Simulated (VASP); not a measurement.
# NiO (Fm-3m) in VASP: notebook

Runs on NiO. Level: PBE. Tasks: relaxation of cell and atoms, single point.

Program: VASP 6.6.1. These are calculated values, not measurements. Logs are shortened: lines on timing, memory, paths and dates and some standing lists are left out, and cuts for length are marked.

## 1. The cell of the first run

Symmetry: Fm-3m, No. 225, cubic system. The conventional cell has a = 4.140 Å, b = 4.140 Å, c = 4.140 Å, α = 90.00°, β = 90.00°, γ = 90.00°. Within 2.7 Å of Ni (site symmetry m-3m) lie 6 O at 2.07 Å. Within 2.7 Å of O (site symmetry m-3m) lie 6 Ni at 2.07 Å.

## 2. Relaxation of cell and atoms, PBE, collinear spin, ferromagnetic start, target pressure 10 GPa, at which the enthalpy is minimised

INCAR

```
SYSTEM = NiO
  PREC = Accurate
  ENCUT = 600
  EDIFF = 1E-6
  ISMEAR = 0
  SIGMA = 0.1
  LREAL = .False.
  LASPH = .True.
  NELM = 150
  ALGO = Normal
  ISIF = 3
  LWAVE = .False.
  LCHARG = .False.
  ISPIN = 2
  MAGMOM = 1.54 0.3
  LORBIT = 11
  LMAXMIX = 4
  GGA = PE
  IBRION = 2
  NSW = 70
  EDIFFG = -0.008
  PSTRESS = 100.0
```

KPOINTS

```
regular mesh
0
Gamma
  18 18 18
  0 0 0
```

POSCAR

```
NiO
1.0
    0.0000000000      2.0698275022      2.0698275022
    2.0698275022      0.0000000000      2.0698275022
    2.0698275022      2.0698275022      0.0000000000
Ni O
1 1
Direct
    0.0000000000      0.0000000000      0.0000000000
    0.5000000000      0.5000000000      0.5000000000
```

Potentials or basis: VASP PAW PBE potentials, release 64 (Ni, O).

Run with:

```
$ cat potpaw_PBE.64/Ni/POTCAR potpaw_PBE.64/O/POTCAR > POTCAR
$ mpirun -np 1 vasp_std > vasp.out
```

OUTCAR:

```text
SYSTEM = NiO
   PREC = Accurate
   ENCUT = 600
   EDIFF = 1E-6
   ISMEAR = 0
   LREAL = .False.
   LASPH = .True.
   NELM = 150
   ISIF = 3
   ISPIN = 2
   LORBIT = 11
   GGA = PE
   IBRION = 2
   NSW = 70
   EDIFFG = -0.008
   PSTRESS = 100.0

 ion  position               nearest neighbor table
   1  0.000  0.000  0.000-   2 2.07   2 2.07   2 2.07   2 2.07   2 2.07   2 2.07
   2  0.500  0.500  0.500-   1 2.07   1 2.07   1 2.07   1 2.07   1 2.07   1 2.07

  LATTYP: Found a face centered cubic cell.
 ALAT       =     4.1396550044

  Lattice vectors:

 A1 = (   0.0000000000,   2.0698275022,   2.0698275022)
 A2 = (   2.0698275022,   0.0000000000,   2.0698275022)
 A3 = (   2.0698275022,   2.0698275022,   0.0000000000)

Analysis of symmetry for initial positions (statically):
=====================================================================
 Subroutine PRICEL returns:
 Original cell was already a primitive cell.

 Routine SETGRP: Setting up the symmetry group for a
 face centered cubic supercell.

 Subroutine GETGRP returns: Found 48 space group operations
 (whereof 48 operations were pure point group operations)
 out of a pool of 48 trial point group operations.

The static configuration has the point symmetry O_h .

Analysis of symmetry for dynamics (positions and initial velocities):
=====================================================================
 Subroutine PRICEL returns:
 Original cell was already a primitive cell.

 Routine SETGRP: Setting up the symmetry group for a
 face centered cubic supercell.

 Subroutine GETGRP returns: Found 48 space group operations
 (whereof 48 operations were pure point group operations)
 out of a pool of 48 trial point group operations.

The dynamic configuration has the point symmetry O_h .

Analysis of structural, dynamic, and magnetic symmetry:
=====================================================================
 Subroutine PRICEL returns:
 Original cell was already a primitive cell.

 Routine SETGRP: Setting up the symmetry group for a
 face centered cubic supercell.

 Subroutine GETGRP returns: Found 48 space group operations
 (whereof 48 operations were pure point group operations)
 out of a pool of 48 trial point group operations.

The overall configuration has the point symmetry O_h .

 Subroutine INISYM returns: Found 48 space group operations
 (whereof 48 operations are pure point group operations),
 and found     1 'primitive' translations

----------------------------------------------------------------------------------------

                                     Primitive cell

  volume of cell :      17.7351

  direct lattice vectors                    reciprocal lattice vectors
     0.000000000  2.069827502  2.069827502    -0.241566024  0.241566024  0.241566024
     2.069827502  0.000000000  2.069827502     0.241566024 -0.241566024  0.241566024
     2.069827502  2.069827502  0.000000000     0.241566024  0.241566024 -0.241566024

  length of vectors
     2.927178125  2.927178125  2.927178125     0.418404627  0.418404627  0.418404627

  position of ions in fractional coordinates (direct lattice)
     0.000000000  0.000000000  0.000000000
     0.500000000  0.500000000  0.500000000

  ion indices of the primitive-cell ions
   primitive index   ion index
                 1           1
                 2           2

----------------------------------------------------------------------------------------

 KPOINTS: regular mesh

Automatic generation of k-mesh.
 Grid dimensions read from file:
 generate k-points for:   18   18   18

 Generating k-lattice:

  Cartesian coordinates                     Fractional coordinates (reciprocal lattice)
    -0.013420335  0.013420335  0.013420335     0.055555556  0.000000000  0.000000000
     0.013420335 -0.013420335  0.013420335     0.000000000  0.055555556  0.000000000
     0.013420335  0.013420335 -0.013420335     0.000000000  0.000000000  0.055555556

  Length of vectors
     0.023244701  0.023244701  0.023244701

  Shift w.r.t. Gamma in fractional coordinates (k-lattice)
     0.000000000  0.000000000  0.000000000

 Subroutine IBZKPT returns following result:
 ===========================================

 Found    195 irreducible k-points:

 Following reciprocal coordinates:
            Coordinates               Weight
  0.000000  0.000000  0.000000      1.000000
  0.055556  0.000000  0.000000      8.000000
  0.111111  0.000000  0.000000      8.000000
  0.166667  0.000000  0.000000      8.000000
  0.222222  0.000000  0.000000      8.000000
  0.277778  0.000000  0.000000      8.000000
[... 16 lines left out ...]
 -0.277778  0.055556  0.000000     24.000000
 -0.222222  0.055556  0.000000     24.000000
 [... further k-points ...]
   k-points           NKPTS =    195   k-points in BZ     NKDIM =    195   number of bands    NBANDS=     13
   number of dos      NEDOS =    301   number of ions     NIONS =      2
   total plane-waves  NPLWV =  13824
   dimension x,y,z NGX =    24 NGY =   24 NGZ =   24
   dimension x,y,z NGXF=    48 NGYF=   48 NGZF=   48
   ions per type =               1   1
   NGX,Y,Z   is equivalent  to a cutoff of  13.63, 13.63, 13.63 a.u.
   NGXF,Y,Z  is equivalent  to a cutoff of  27.26, 27.26, 27.26 a.u.
 SYSTEM =  NiO
   PREC   = accura    normal or accurate (medium, high low for compatibility)
   ISTART =      0    job   : 0-new  1-cont  2-samecut
   ICHARG =      2    charge: 1-file 2-atom 10-const
   ISPIN  =      2    spin polarized calculation?
   LNONCOLLINEAR =      F non collinear calculations
   LSORBIT =      F    spin-orbit coupling
   LASPH  =      T    aspherical Exc in radial PAW
   ENCUT  =  600.0 eV  44.10 Ry    6.64 a.u.   5.85  5.85  5.85*2*pi/ulx,y,z
   NELM   =    150;   NELMIN=  2; NELMDL= -5     # of ELM steps
   EDIFF  = 0.1E-05   stopping-criterion for ELM
   LREAL  =      F    real-space projection
   EDIFFG = -.8E-02   stopping-criterion for IOM
   NSW    =     70    number of steps for IOM
   IBRION =      2    ionic relax: 0-MD 1-quasi-New 2-CG
   NFREE  =      1    steps in history (QN), initial steepest desc. (CG)
   ISIF   =      3    stress and relaxation
   ISYM   =      2    0-nonsym 1-usesym 2-fastsym
   POTIM  = 0.5000    time-step for ionic-motion
   TEBEG  =    0.0;   TEEND  =   0.0 temperature during run
   PSTRESS=  100.0 pullay stress
   NELECT =      16.0000    total number of electrons
   NUPDOWN=      -1.0000    fix difference up-down
   EMIN   =  10.00;   EMAX   =-10.00  energy-range for DOS
   EFERMI =   0.00;   METHOD = LEGACY
   ISMEAR =     0;   SIGMA  =   0.10  broadening in eV -4-tet -1-fermi 0-gaus
   EFERMI_NEDOS =   21; number of points for ismear=-14 and -15
   IALGO  =     38    algorithm
   IMIX   =      4    mixing-type and parameters
     AMIX     =   0.40;   BMIX     =  1.00
     AMIX_MAG =   1.60;   BMIX_MAG =  1.00
  volume/ion in A,a.u.               =       8.87        59.84
  Fermi-wavevector in a.u.,A,eV,Ry     =   1.581870  2.989300 34.046013  2.502311
  Thomas-Fermi vector in A             =   2.681879
   LORBIT       =     11    0 simple, 1 ext, 2 COOP (PROOUT), +10 PAW based schemes
   GGA     = PE    functional components
   LHFCALC =     F    Hartree Fock is set to
   AEXX    =    0.0000 exact exchange contribution
   IVDW    =     0    specifies the selected vdW correction
   LEPSILON=     F    determine dielectric tensor
   LRPA    =     F    only Hartree local field effects (RPA)
 conjugate gradient relaxation of ions
 spin polarized calculation
 Gauss-broadening in eV      SIGMA  =   0.10
  energy-cutoff  :      600.00
  volume of cell :       17.74
 maximum number of plane-waves:       609
   NGX = 11   NGY = 11   NGZ = 11

--------------------------------------- Ionic step        1  -------------------------------------------

 number of electron      15.9999990 magnetization       1.6150325

 Free energy of the ion-electron system (eV)
  ---------------------------------------------------
  ext. energy  EPLUGINS =         0.00000000
  ---------------------------------------------------
  free energy    TOTEN  =       -11.45484906 eV

  energy without entropy =      -11.44870155  energy(sigma->0) =      -11.45177530

------------------------ aborting loop because EDIFF is reached ----------------------------------------

  FORCE on cell =-STRESS in cart. coord.  units (eV):
  Direction    XX          YY          ZZ          XY          YZ          ZX
  --------------------------------------------------------------------------------------
  -------------------------------------------------------------------------------------
  Total        1.0617885      1.0617885      1.0617885      0.0000000      0.0000000     -0.0000000
  in kB       95.9215442     95.9215442     95.9215442      0.0000000      0.0000000     -0.0000000
  external PRESSURE =      -4.0784558 kB  Pullay stress =     100.0000000 kB
[... 61 lines left out ...]
  enthalpy is  TOTEN    =       -10.3479615884 eV   P V=        1.1033220286

--------------------------------------- Ionic step        3  -------------------------------------------

 number of electron      15.9999989 magnetization       1.6068432

 Free energy of the ion-electron system (eV)
  ---------------------------------------------------
  ext. energy  EPLUGINS =         0.00000000
  ---------------------------------------------------
  free energy    TOTEN  =       -11.45228922 eV

  energy without entropy =      -11.44613737  energy(sigma->0) =      -11.44921329

 E-fermi :   8.3690     XC(G=0): -12.8510

 val. band max:        8.3660708526   @ k =  -0.4444   0.4444   0.0000
 cond. band min:       8.3743902549   @ k =  -0.4444   0.1111   0.0556
 fundamental gap:      0.0083194024
 Fermi energy:         8.3689648894

 spin component 1

 k-point     1 :       0.0000    0.0000    0.0000
  band No.  band energies     occupation
      1     -12.3393      1.00000
      2       5.1871      1.00000
      3       5.1871      1.00000
      4       5.1871      1.00000
      5       5.2763      1.00000
      6       5.2763      1.00000
      7       5.6770      1.00000
      8       5.6771      1.00000
      9       5.6771      1.00000
     10      10.0265      0.00000
     11      26.2671      0.00000
     12      27.4846      0.00000
     13      27.4846      0.00000
[... 353 lines left out ...]
 k-point    24 :      -0.2222    0.0556    0.0000
  band No.  band energies     occupation
      1     -11.6952      1.00000
      2       2.0212      1.00000
      3       3.0269      1.00000
      4       3.3312      1.00000
      5       5.9555      1.00000
      6       5.9728      1.00000
      7       6.4238      1.00000
      8       7.2531      1.00000
      9       7.8118      1.00000
     10      12.7644      0.00000
     11      20.8659      0.00000
     12      24.3070      0.00000
     13      25.2291      0.00000

 [... further k-points ...]

 spin component 2

 k-point     1 :       0.0000    0.0000    0.0000
  band No.  band energies     occupation
      1     -11.9530      1.00000
      2       5.6368      1.00000
      3       5.6368      1.00000
      4       5.6368      1.00000
      5       6.4269      1.00000
      6       6.4270      1.00000
      7       6.4271      1.00000
      8       7.6151      1.00000
      9       7.6153      1.00000
     10      10.3474      0.00000
     11      26.2161      0.00000
     12      27.6913      0.00000
     13      27.6914      0.00000
[... 397 lines left out ...]
  FREE ENERGIE OF THE ION-ELECTRON SYSTEM (eV)
  ---------------------------------------------------
  free  energy   TOTEN  =       -11.4522892167 eV

  energy  without entropy=      -11.4461373708  energy(sigma->0) =      -11.44921329

  enthalpy is  TOTEN    =       -10.3479732472 eV   P V=        1.1043159696

 reached required accuracy - stopping structural energy minimisation

 total charge

# of ion       s       p       d       tot
------------------------------------------
    1        0.341   0.426   8.281   9.048
    2        1.554   3.434   0.000   4.988
--------------------------------------------------
tot          1.895   3.860   8.281  14.036

 magnetization (x)

# of ion       s       p       d       tot
------------------------------------------
    1        0.012   0.015   1.306   1.333
    2        0.028   0.207   0.000   0.235
--------------------------------------------------
tot          0.040   0.223   1.306   1.568
```

Run time: 1.8 min. Hardware: 1 thread of AMD EPYC 9R45 (Zen 5), shared host; peak memory 0.19 GiB.

What came out:

- Free energy: -11.4523 eV
- Relaxed volume: 8.85 Å³/atom
- Relaxed cell: a = 2.925 Å, b = 2.925 Å, c = 2.925 Å, α = 60.00°, β = 60.00°, γ = 60.00°
- Space group after relaxing (to 0.05 Å): Fm-3m (No. 225)
- Energy change on relaxing (the enthalpy is what falls): +1.3 meV/atom
- Ionic steps: 3
- Pressure after relaxing: 9.9 GPa
- Net moment: 1.61 μB per cell
- Site moments: Ni +1.33; O +0.23 μB
- Valence electrons inside the program's atomic spheres: Ni 9.05; O 4.99

Step by step:
| step | energy change (eV) | largest force (eV/Å) | pressure (GPa) | volume (Å³) |
| --- | --- | --- | --- | --- |
| 1 | 0.0000 | 0.0000 | 9.59 | 17.74 |
| 2 | 0.0036 | 0.0000 | 10.19 | 17.68 |
| 3 | 0.0026 | 0.0000 | 9.89 | 17.69 |

Final structure:
```
Ni O
1.0
     0.00000    2.06819    2.06819
     2.06819    0.00000    2.06819
     2.06819    2.06819    0.00000
Ni O
1 1
Direct
  0.00000 0.00000 0.00000
  0.50000 0.50000 0.50000
```

Caveat: the cell is relaxed towards a set pressure, so the enthalpy falls and the energy may rise; a cell with one magnetic atom can't hold antiferromagnetic order, which such compounds often take; semilocal functionals often make such compounds metallic where correlation or magnetic order opens a gap, which also shifts bond lengths. With open d or f shells a metallic result of PBE can be an artefact of self-interaction; +U or a hybrid may open a gap.

## 3. Relaxation of cell and atoms, PBE, collinear spin, ferromagnetic start, target pressure 5 GPa, at which the enthalpy is minimised

This run uses another cell than the first one, of 9.10 Å³/atom, 1.026 times its volume.

INCAR

```
SYSTEM = NiO
PREC = Accurate ; ENCUT = 600
EDIFF = 1E-6 ; ISMEAR = 0
SIGMA = 0.1 ; LREAL = .False.
LASPH = .True. ; NELM = 150
ALGO = Normal ; ISIF = 3
LWAVE = .False. ; LCHARG = .False.
ISPIN = 2 ; MAGMOM = 1.58 0.31
LORBIT = 11 ; LMAXMIX = 4
GGA = PE ; IBRION = 2
NSW = 70 ; EDIFFG = -0.008
PSTRESS = 50.0
```

KPOINTS is that of step 2.

POSCAR

```
NiO
1.0
    0.0000000000      2.0879083569      2.0879083569
    2.0879083569      0.0000000000      2.0879083569
    2.0879083569      2.0879083569      0.0000000000
Ni O
1 1
Direct
    0.0000000000      0.0000000000      0.0000000000
    0.5000000000      0.5000000000      0.5000000000
```

Potentials or basis: VASP PAW PBE potentials, release 64 (Ni, O).

Run with:

```
$ cat potpaw_PBE.64/Ni/POTCAR potpaw_PBE.64/O/POTCAR > POTCAR
$ mpirun -np 1 vasp_std > vasp.out
```

Wall time 2.2 min (1 thread of AMD EPYC 9R45 (Zen 5), shared host); peak memory 0.2 GiB.

It converged, with:

```yaml
Free_energy: -11.4747 eV
Relaxed_volume: 9.07 Å³/atom
Relaxed_cell: a = 2.950 Å, b = 2.950 Å, c = 2.950 Å, α = 60.00°, β = 60.00°, γ = 60.00°
Space_group_after_relaxing_to_0.05_Å: Fm-3m (No. 225)
Energy_change_on_relaxing_the_enthalpy_is_what_falls: +0.8 meV/atom
Ionic_steps: 3
Pressure_after_relaxing: 5.0 GPa
Net_moment: 1.68 μB per cell
Site_moments: Ni +1.39; O +0.25 μB
Valence_electrons_inside_the_program's_atomic_spheres: Ni 8.99; O 4.98
```

Step by step:
| step | energy change (eV) | largest force (eV/Å) | pressure (GPa) | volume (Å³) |
| --- | --- | --- | --- | --- |
| 1 | 0.0000 | 0.0000 | 4.36 | 18.20 |
| 2 | 0.0029 | 0.0000 | 5.37 | 18.11 |
| 3 | 0.0016 | 0.0000 | 5.01 | 18.15 |

Final structure:
```xyz
2
Lattice="0.0000 2.0858 2.0858 2.0858 0.0000 2.0858 2.0858 2.0858 0.0000" Properties=species:S:1:pos:R:3 pbc="T T T"
Ni    0.0000    0.0000    0.0000
O     2.0858    2.0858    2.0858
```

Levels at points of the mesh, in eV from the Fermi level:
Spin up:
```tsv
k point	band 5	band 6	band 7	band 8	band 9	band 10	band 11	band 12	band 13
(0.00, 0.00, 0.00)	-3.04	-3.04	-2.65	-2.65	-2.65	1.53	17.84	18.93	18.93
(0.50, 0.00, 0.00)	-1.95	-1.95	-1.42	0.30	0.30	5.58	9.97	14.02	14.02
(0.50, 0.50, 0.00)	-3.53	-2.76	-2.20	-1.64	-1.64	6.14	10.56	12.22	16.61
```
Spin down:
| k point | band 5 | band 6 | band 7 | band 8 | band 9 | band 10 |
| --- | --- | --- | --- | --- | --- | --- |
| (0.00, 0.00, 0.00) | -1.87 | -1.87 | -1.87 | -0.66 | -0.66 | 1.87 |
| (0.50, 0.00, 0.00) | -0.97 | -0.97 | -0.60 | 2.17 | 2.17 | 5.74 |
| (0.50, 0.50, 0.00) | -2.85 | -0.77 | -0.77 | -0.23 | 0.31 | 6.58 |

Caveat: the cell is relaxed towards a set pressure, so the enthalpy falls and the energy may rise; a cell with one magnetic atom can't hold antiferromagnetic order, which such compounds often take; semilocal functionals often make such compounds metallic where correlation or magnetic order opens a gap, which also shifts bond lengths. With open d or f shells a metallic result of PBE can be an artefact of self-interaction; +U or a hybrid may open a gap.

## 4. Single point, PBE, collinear spin, ferromagnetic start

This run uses another cell than the first one, of 9.37 Å³/atom, 1.057 times its volume.

INCAR

```
  PREC = Accurate
  ENCUT = 520
  EDIFF = 1E-7
  ISMEAR = 0
  SIGMA = 0.1
  LREAL = False
  LASPH = True
  NELM = 150
  ALGO = Normal
  ISIF = 2
  LWAVE = False
  LCHARG = False
  ISPIN = 2
  MAGMOM = 1.62 0.33
  LORBIT = 11
  LMAXMIX = 4
  GGA = PE
  NBANDS = 19
```

KPOINTS

```
Automatic mesh
0
Gamma
  18 18 18
```

POSCAR

```
NiO
1.0
    0.0000000000      2.1081636098      2.1081636098
    2.1081636098      0.0000000000      2.1081636098
    2.1081636098      2.1081636098      0.0000000000
Ni O
1 1
Direct
    0.0000000000      0.0000000000      0.0000000000
    0.5000000000      0.5000000000      0.5000000000
```

Run with:

```
$ cat potpaw_PBE.64/Ni/POTCAR potpaw_PBE.64/O/POTCAR > POTCAR
$ mpirun -np 1 vasp_std > vasp.out
```

Run time: 95 s. Hardware: 1 thread of Intel Xeon 6975P-C, shared host; peak memory 0.23 GiB.

The run converged. Its results:

| Property | Result |
| --- | --- |
| Free energy | -11.4819 eV |
| Pressure | -0.4 GPa |
| Net moment | 1.77 μB per cell |
| Site moments | Ni +1.45; O +0.27 μB |
| Valence electrons inside the program's atomic spheres | Ni 8.93; O 4.97 |

Levels at points of the mesh, in eV from the Fermi level:
Spin up:
```tsv
k point	band 5	band 6	band 7	band 8	band 9	band 10	band 11	band 12	band 13	band 14
(0.00, 0.00, 0.00)	-2.87	-2.87	-2.59	-2.59	-2.59	1.39	17.77	18.72	18.72	18.72
(0.50, 0.00, 0.00)	-1.95	-1.95	-1.42	0.23	0.23	5.55	9.70	13.83	13.83	20.93
(0.50, 0.50, 0.00)	-3.41	-2.79	-2.29	-1.65	-1.65	5.96	10.39	12.11	16.28	16.28
```
Spin down:
```tsv
k point	band 3	band 4	band 5	band 6	band 7	band 8	band 9	band 10	band 11	band 12
(0.00, 0.00, 0.00)	-2.36	-2.36	-1.77	-1.77	-1.77	-0.54	-0.54	1.74	17.71	18.93
(0.50, 0.00, 0.00)	-4.60	-4.60	-0.93	-0.93	-0.57	2.17	2.17	5.71	10.22	14.12
(0.50, 0.50, 0.00)	-3.67	-3.67	-2.69	-0.75	-0.75	-0.13	0.35	6.41	10.75	12.37
```

Caveat: a cell with one magnetic atom can't hold antiferromagnetic order, which such compounds often take; semilocal functionals often make such compounds metallic where correlation or magnetic order opens a gap, which also shifts bond lengths. With open d or f shells a metallic result of PBE can be an artefact of self-interaction; +U or a hybrid may open a gap.

(Part 1 of 2 ends here.)
